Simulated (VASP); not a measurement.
The system is Mg4Ge3N.

```xyz
8
Lattice="3.1893 0.0000 0.0000 -1.5947 2.7620 0.0000 0.0000 0.0000 16.0067" Properties=species:S:1:pos:R:3 pbc="T T T"
Mg    0.0000    0.0000    1.2019
Mg    0.0000    0.0000   10.1696
Mg    0.0000    0.0000    5.8371
Mg    0.0000    0.0000   14.8048
Ge    1.5947    0.9207    8.0034
Ge    0.0000    1.8413    3.6158
Ge    0.0000    1.8413   12.3909
N     1.5947    0.9207    0.0000
```

The cell was generated, and may not be a known phase.

| Quantity | Value |
| --- | --- |
| Program | VASP 6.6.1 |
| Task | relaxation of cell and atoms |
| Functional | PBE |
| Potentials or basis | VASP PAW PBE potentials, release 64 (Mg, Ge_d, N) |
| Cutoff | 600 eV |
| k mesh | 12 × 12 × 2 |
| Occupations | gaussian, width 0.1 eV |
| Spin | no spin polarisation |

At the start: pressure -1.4 GPa; volume 17.63 Å³/atom.

Task: How do energy, volume and symmetry change on relaxing?

Result: Over 11 steps the energy falls by 4.5 meV/atom and the volume is 17.19 Å³/atom (-2.4 %); space group P-6m2 (No. 187, to 0.1 Å) before and after.

The path:
| step | energy change (eV) | largest force (eV/Å) | pressure (GPa) | volume (Å³) |
| --- | --- | --- | --- | --- |
| 1 | 0.0000 | 0.3025 | -1.36 | 141.00 |
| 2 | -0.0264 | 0.1973 | -0.12 | 137.96 |
| 3 | -0.0278 | 0.1602 | 0.32 | 137.00 |
| 4 | -0.0314 | 0.0866 | 0.14 | 137.31 |
| 5 | -0.0322 | 0.0964 | -0.02 | 137.54 |
| 6 | -0.0336 | 0.0647 | 0.00 | 137.60 |
| 7 | -0.0339 | 0.0622 | 0.01 | 137.63 |
| 8 | -0.0350 | 0.0340 | -0.03 | 137.70 |
| 9 | -0.0356 | 0.0157 | -0.06 | 137.79 |
| 10 | -0.0356 | 0.0162 | -0.08 | 137.80 |
| 11 | -0.0356 | 0.0074 | 0.02 | 137.56 |

Final structure:
```
CELL_PARAMETERS angstrom
3.15659 0.00000 0.00000
-1.57829 2.73368 0.00000
0.00000 0.00000 15.94124
ATOMIC_POSITIONS crystal
Mg 0.00000 0.00000 0.07582
Mg 0.00000 0.00000 0.63891
Mg 0.00000 0.00000 0.36109
Mg 0.00000 0.00000 0.92418
Ge 0.66667 0.33333 0.50000
Ge 0.33333 0.66667 0.22428
Ge 0.33333 0.66667 0.77572
N 0.66667 0.33333 0.00000
```

Caveat: an odd number of electrons without spin polarisation forces a metal; a magnetic or distorted state may lie lower.

The PBE cell relaxation behind this (8 atoms in its input) took 47 min on one MPI rank of virtual AMD Turin. The command was `mpirun -np 1 vasp_std > vasp.out`. The host was shared with other jobs.
